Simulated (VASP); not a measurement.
# Si2W3 (P4/mbm) in VASP: single point with PBE

Aim: the single point of Si2W3 with PBE.

Everything below comes from runs of VASP 6.6.1. Logs are shortened: lines on timing, memory, paths and dates and some standing lists are left out, and cuts for length are marked.

**1. The cell of the first run**

It takes space group P4/mbm (No. 127, tetragonal). Conventional cell: a = 6.746 Å, b = 6.746 Å, c = 3.312 Å, α = 90.00°, β = 90.00°, γ = 90.00°. Within 3.4 Å of Si (site symmetry m2m) lie 3 Si at 2.56 to 3.31 Å and 8 W at 2.57 to 2.63 Å. Within 3.5 Å of W (site symmetry 4/m) lie 4 Si at 2.63 Å and 10 W at 3.03 to 3.31 Å. Within 3.4 Å of W (site symmetry m2m) lie 6 Si at 2.57 to 2.59 Å and 7 W at 3.03 to 3.31 Å.

**2. Single point, PBE (strain +0.0175 x Voigt [1, 1, 0, 0, 0, 0])**

The input, INCAR:

```
SYSTEM = Si2W3
PREC = Accurate ; ENCUT = 520
EDIFF = 1E-6 ; ISMEAR = 0
SIGMA = 0.15 ; LREAL = .False.
LASPH = .True. ; NELM = 80
ALGO = Fast ; ISIF = 2
LWAVE = .False. ; LCHARG = .True.
GGA = PE ; LELF = .True.
LVHAR = .True. ; NBANDS = 61
```

The input, KPOINTS:

```
Automatic mesh
0
Gamma
  6 6 12
  0 0 0
```

The input, POSCAR:

```
Si2W3
1.0
    6.7460598969      0.0000000000      0.0000000000
    0.0000000000      6.7460598969      0.0000000000
    0.0000000000      0.0000000000      3.3123213826
Si W
4 6
Direct
    0.1342329886      0.6342329886      0.0000000000
    0.8657670114      0.3657670114      0.0000000000
    0.6342329886      0.8657670114      0.0000000000
    0.3657670114      0.1342329886      0.0000000000
    0.5000000000      0.5000000000      0.0000000000
    0.0000000000      0.0000000000      0.0000000000
    0.6595119696      0.1595119696      0.5000000000
    0.3404880304      0.8404880304      0.5000000000
    0.1595119696      0.3404880304      0.5000000000
    0.8404880304      0.6595119696      0.5000000000
```

Potentials or basis: VASP PAW PBE potentials, release 64 (Si, W_sv).

The run is started by

```sh
$ cat potpaw_PBE.64/Si/POTCAR potpaw_PBE.64/W_sv/POTCAR > POTCAR
$ mpirun -np 1 vasp_std > vasp.out
```

OUTCAR:

```text
SYSTEM = Si2W3
   PREC = Accurate
   ENCUT = 520
   EDIFF = 1E-6
   ISMEAR = 0
   LREAL = .False.
   LASPH = .True.
   NELM = 80
   ISIF = 2
   GGA = PE

 ion  position               nearest neighbor table
   1  0.134  0.634  0.000-   2 2.56   8 2.57   8 2.57  10 2.59   9 2.59   9 2.59  10 2.59   5 2.63
                             6 2.63
   2  0.866  0.366  0.000-   1 2.56   7 2.57   7 2.57  10 2.59   9 2.59   9 2.59  10 2.59   5 2.63
                             6 2.63
   3  0.634  0.866  0.000-   4 2.56  10 2.57  10 2.57   7 2.59   7 2.59   8 2.59   8 2.59   5 2.63
                             6 2.63
   4  0.366  0.134  0.000-   3 2.56   9 2.57   9 2.57   7 2.59   7 2.59   8 2.59   8 2.59   5 2.63
                             6 2.63
   5  0.500  0.500  0.000-   1 2.63   2 2.63   3 2.63   4 2.63   7 3.03   8 3.03   9 3.03  10 3.03
                             7 3.03   8 3.03   9 3.03  10 3.03
   6  0.000  0.000  0.000-   1 2.63   2 2.63   3 2.63   4 2.63   7 3.03   8 3.03   9 3.03  10 3.03
                             7 3.03   8 3.03   9 3.03  10 3.03
   7  0.660  0.160  0.500-   2 2.57   2 2.57   4 2.59   3 2.59   3 2.59   4 2.59   6 3.03   5 3.03
                             5 3.03   6 3.03   8 3.04
   8  0.340  0.840  0.500-   1 2.57   1 2.57   4 2.59   3 2.59   3 2.59   4 2.59   6 3.03   5 3.03
                             5 3.03   6 3.03   7 3.04
   9  0.160  0.340  0.500-   4 2.57   4 2.57   1 2.59   1 2.59   2 2.59   2 2.59   6 3.03   5 3.03
                             5 3.03   6 3.03  10 3.04
  10  0.840  0.660  0.500-   3 2.57   3 2.57   1 2.59   1 2.59   2 2.59   2 2.59   6 3.03   5 3.03
                             5 3.03   6 3.03   9 3.04

  LATTYP: Found a simple tetragonal cell.
 ALAT       =     6.7460598969
 C/A-ratio  =     0.4910008854

  Lattice vectors:

 A1 = (   6.7460598969,   0.0000000000,   0.0000000000)
 A2 = (   0.0000000000,   6.7460598969,   0.0000000000)
 A3 = (   0.0000000000,   0.0000000000,   3.3123213826)

Analysis of symmetry for initial positions (statically):
=====================================================================
 Subroutine PRICEL returns:
 Original cell was already a primitive cell.

 Routine SETGRP: Setting up the symmetry group for a
 simple tetragonal supercell.

 Subroutine GETGRP returns: Found 16 space group operations
 (whereof  8 operations were pure point group operations)
 out of a pool of 16 trial point group operations.

The static configuration has the point symmetry C_4h.
 The point group associated with its full space group is D_4h.

Analysis of symmetry for dynamics (positions and initial velocities):
=====================================================================
 Subroutine PRICEL returns:
 Original cell was already a primitive cell.

[... 140 lines left out ...]
   EFERMI_NEDOS =   21; number of points for ismear=-14 and -15
   IALGO  =     68    algorithm
   IMIX   =      4    mixing-type and parameters
     AMIX     =   0.40;   BMIX     =  1.00
     AMIX_MAG =   1.60;   BMIX_MAG =  1.00
  volume/ion in A,a.u.               =      15.07       101.73
  Fermi-wavevector in a.u.,A,eV,Ry     =   1.427788  2.698129 27.736565  2.038580
  Thomas-Fermi vector in A             =   2.547920
   LORBIT       =      0    0 simple, 1 ext, 2 COOP (PROOUT), +10 PAW based schemes
   GGA     = PE    functional components
   LHFCALC =     F    Hartree Fock is set to
   AEXX    =    0.0000 exact exchange contribution
   IVDW    =     0    specifies the selected vdW correction
   LEPSILON=     F    determine dielectric tensor
   LRPA    =     F    only Hartree local field effects (RPA)
 non-spin polarized calculation
 RMM-DIIS sequential band-by-band and
 Gauss-broadening in eV      SIGMA  =   0.15
  energy-cutoff  :      520.00
  volume of cell :      150.74
 maximum number of plane-waves:      4092
   NGX = 25   NGY = 25   NGZ = 13

 number of electron     100.0000000 magnetization

 number of electron      99.9999989 magnetization

 Free energy of the ion-electron system (eV)
  ---------------------------------------------------
  ext. energy  EPLUGINS =         0.00000000
  ---------------------------------------------------
  free energy    TOTEN  =       -99.15244690 eV

  energy without entropy =      -99.08210973  energy(sigma->0) =      -99.11727831

 E-fermi :  11.2272     XC(G=0): -12.7678

 val. band max:       11.2244254253   @ k =   0.3333   0.3333   0.0000
 cond. band min:      11.2381128960   @ k =   0.5000   0.3333   0.3333
 fundamental gap:      0.0136874707
 Fermi energy:        11.2271752836

 k-point     1 :       0.0000    0.0000    0.0000
  band No.  band energies     occupation
      1     -63.1651      2.00000
      2     -63.1600      2.00000
      3     -63.1535      2.00000
      4     -63.1535      2.00000
      5     -62.9502      2.00000
      6     -62.9478      2.00000
[... 1525 lines left out ...]
     60      13.3304      0.00000
     61      13.8538      0.00000

 [... further k-points ...]

------------------------ aborting loop because EDIFF is reached ----------------------------------------

  FORCE on cell =-STRESS in cart. coord.  units (eV):
  Direction    XX          YY          ZZ          XY          YZ          ZX
  --------------------------------------------------------------------------------------
  -------------------------------------------------------------------------------------
  Total       -8.4478868     -8.4478868     -6.1936150      0.0000000     -0.0000000      0.0000000
  in kB      -89.7895536    -89.7895536    -65.8297084      0.0000000     -0.0000000      0.0000000
  external PRESSURE =     -81.8029385 kB  Pullay stress =       0.0000000 kB

 VOLUME and BASIS-vectors are now :
 -----------------------------------------------------------------------------
  energy-cutoff  :      520.00
  volume of cell :      150.74
      direct lattice vectors                 reciprocal lattice vectors
     6.746059897  0.000000000  0.000000000     0.148234676  0.000000000  0.000000000
     0.000000000  6.746059897  0.000000000     0.000000000  0.148234676  0.000000000
     0.000000000  0.000000000  3.312321383     0.000000000  0.000000000  0.301903072

 POSITION                                       TOTAL-FORCE (eV/Angst)
 -----------------------------------------------------------------------------------
      0.90554      4.27857      0.00000         0.023329      0.023329      0.000000
      5.84052      2.46749      0.00000        -0.023329     -0.023329      0.000000
      4.27857      5.84052      0.00000         0.023329     -0.023329     -0.000000
      2.46749      0.90554      0.00000        -0.023329      0.023329      0.000000
      3.37303      3.37303      0.00000        -0.000000     -0.000000      0.000000
      0.00000      0.00000      0.00000        -0.000000     -0.000000      0.000000
      4.44911      1.07608      1.65616        -0.111998     -0.111998      0.000000
      2.29695      5.66998      1.65616         0.111998      0.111998      0.000000
      1.07608      2.29695      1.65616        -0.111998      0.111998      0.000000
      5.66998      4.44911      1.65616         0.111998     -0.111998     -0.000000
 -----------------------------------------------------------------------------------
    total drift:                               -0.000000      0.000000      0.000000

  FREE ENERGIE OF THE ION-ELECTRON SYSTEM (eV)
  ---------------------------------------------------
  free  energy   TOTEN  =       -99.1524469023 eV

  energy  without entropy=      -99.0821097257  energy(sigma->0) =      -99.11727831
```

OSZICAR:

```text
N       E                     dE             d eps       ncg     rms          rms(c)
DAV:   1     0.122503279356E+04    0.12250E+04   -0.54520E+04  8580   0.179E+03
DAV:   2    -0.161151855659E+02   -0.12411E+04   -0.12100E+04  8683   0.562E+02
DAV:   3    -0.101615288758E+03   -0.85500E+02   -0.81457E+02 10363   0.132E+02
[... 10 lines left out ...]
RMM:  14    -0.991524607103E+02    0.16232E-03   -0.79179E-04 10915   0.993E-02    0.719E-02
RMM:  15    -0.991524410483E+02    0.19662E-04   -0.28726E-04 11333   0.550E-02    0.230E-02
RMM:  16    -0.991524515522E+02   -0.10504E-04   -0.45233E-05 11511   0.286E-02    0.274E-02
RMM:  17    -0.991524456161E+02    0.59361E-05   -0.41902E-05 10553   0.234E-02    0.321E-03
RMM:  18    -0.991524470069E+02   -0.13908E-05   -0.12245E-05 10528   0.114E-02    0.171E-03
RMM:  19    -0.991524469023E+02    0.10462E-06   -0.10221E-06  6534   0.361E-03
   1 F= -.99152447E+02 E0= -.99117278E+02  d E =-.703372E-01
```

stdout:

```text
POSCAR found type information on POSCAR SiW
 POSCAR found :  2 types and      10 ions
 scaLAPACK will be used
 LDA part: xc-table for (Slater+PW92), standard interpolation
 POSCAR, INCAR and KPOINTS ok, starting setup
 FFT: planning ... GRIDC
 FFT: planning ... GRID_SOFT
 FFT: planning ... GRID
 WAVECAR not read
 entering main loop
WARNING in EDDRMM: call to ZHEGV failed, returncode =   8  4     57
```

It took 29 min on 1 thread of Intel Xeon 8481C, shared host; peak memory 0.56 GiB.

What came out:

- Free energy: -99.1524 eV
- Pressure: -8.2 GPa
- Largest force: 0.158 eV/Å
- Band gap on the k mesh: zero (bands 50 and 51 overlap by 1.52 eV)

Forces in eV/Å, atoms in the order of the input:
```
Si   0.023  0.023  0.000
Si  -0.023 -0.023  0.000
Si   0.023 -0.023  0.000
Si  -0.023  0.023  0.000
W    0.000  0.000  0.000
W    0.000  0.000  0.000
W   -0.112 -0.112  0.000
W    0.112  0.112  0.000
W   -0.112  0.112  0.000
W    0.112 -0.112  0.000
```

Stress tensor (GPa, compression positive):
```
-8.98  0.00  0.00
 0.00 -8.98  0.00
 0.00  0.00 -6.58
```

Levels at points of the mesh, in eV from the Fermi level:
| k point | band 47 | band 48 | band 49 | band 50 | band 51 | band 52 | band 53 | band 54 |
| --- | --- | --- | --- | --- | --- | --- | --- | --- |
| (0.00, 0.00, 0.00) | -0.72 | -0.72 | -0.59 | -0.19 | -0.19 | 0.18 | 0.85 | 0.85 |
| (0.50, 0.00, 0.00) | -0.97 | -0.97 | -0.67 | -0.67 | -0.63 | -0.63 | 0.45 | 0.45 |
| (0.50, 0.50, 0.00) | -1.35 | -1.35 | -0.04 | -0.04 | -0.02 | -0.02 | 0.11 | 0.11 |
| (0.00, 0.00, 0.50) | -2.00 | -1.44 | -1.37 | -1.35 | 1.77 | 1.81 | 1.81 | 1.91 |
| (0.50, 0.00, 0.50) | -0.43 | -0.43 | 0.00 | 0.00 | 0.54 | 0.54 | 1.83 | 1.84 |
| (0.50, 0.50, 0.50) | -0.24 | -0.24 | 0.89 | 0.89 | 1.20 | 1.20 | 1.31 | 1.31 |

Caveat: the cell differs from its parent crystal (strain +0.0175 x Voigt [1, 1, 0, 0, 0, 0]); the cell stands under tension; spin-orbit coupling is left out, which moves the levels of the heavy elements.
